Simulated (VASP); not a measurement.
Wanted: the native input for a VASP 6.6.1 run.

| Item | Value |
| --- | --- |
| Task | single point |
| Functional | revPBE |
| Dispersion | D3(BJ) |
| Potentials or basis | VASP PAW PBE potentials, release 64 (C, H) |
| Cutoff | 520 eV |
| k mesh | 1 × 1 × 1 |
| Occupations | gaussian, width 0.005 eV |
| Spin | no spin polarisation |
| Dipole correction | no |
| Further INCAR settings | ALGO = Normal; EDIFF = 1e-06; NBANDS = 13; NELMDL = -8 |

The structure of C2H2 lies in POSCAR:

```
HC
1.0
   12.7048579379      0.0000000000      0.0000000000
    0.0000000000     13.2048579379      0.0000000000
    0.0000000000      0.0000000000     13.7048579379
C H
2 2
Direct
    0.4714491128      0.5224881124      0.4724725885
    0.5349315146      0.4876803006      0.5289802087
    0.4152366093      0.5532444693      0.4223834891
    0.5910526333      0.4568684477      0.5791243737
```

One way to write it, as run:

INCAR

```
PREC     = Accurate       # precision mode
ENCUT    = 520            # plane-wave cutoff, eV
EDIFF    = 1E-6           # SCF threshold, eV
ISMEAR   = 0              # smearing method
SIGMA    = 0.005          # smearing width, eV
LREAL    = False          # projectors in reciprocal space
LASPH    = True           # aspherical terms in the spheres
NELM     = 120            # most SCF steps
ALGO     = Normal         # electronic algorithm
ISIF     = 2              # what is computed and relaxed
LWAVE    = False          # write WAVECAR
LCHARG   = False          # write CHGCAR
GGA      = RE             # functional
IVDW     = 12             # dispersion correction
NBANDS   = 13             # bands
GGA_COMPAT= False        
NELMDL   = -8
```

KPOINTS

```
regular mesh
0
Gamma
  1 1 1
```

Potentials or basis: VASP PAW PBE potentials, release 64 (C, H).

Launch:

```bash
$ cat potpaw_PBE.64/C/POTCAR potpaw_PBE.64/H/POTCAR > POTCAR
$ mpirun -np 1 vasp_gam > vasp.out
```

It gave:

| Quantity | Value |
| --- | --- |
| Largest force | 0.125 eV/Å |
| Gap between the frontier levels | 6.71 eV |
| Dispersion energy per atom | -0.024 eV |

Caveat: the PAW data sets were made with another functional, which shifts forces and pressure a little.

Wall time 2.6 min on 1 thread of Intel Xeon 8481C, on a shared host, peak memory 1.6 GiB.
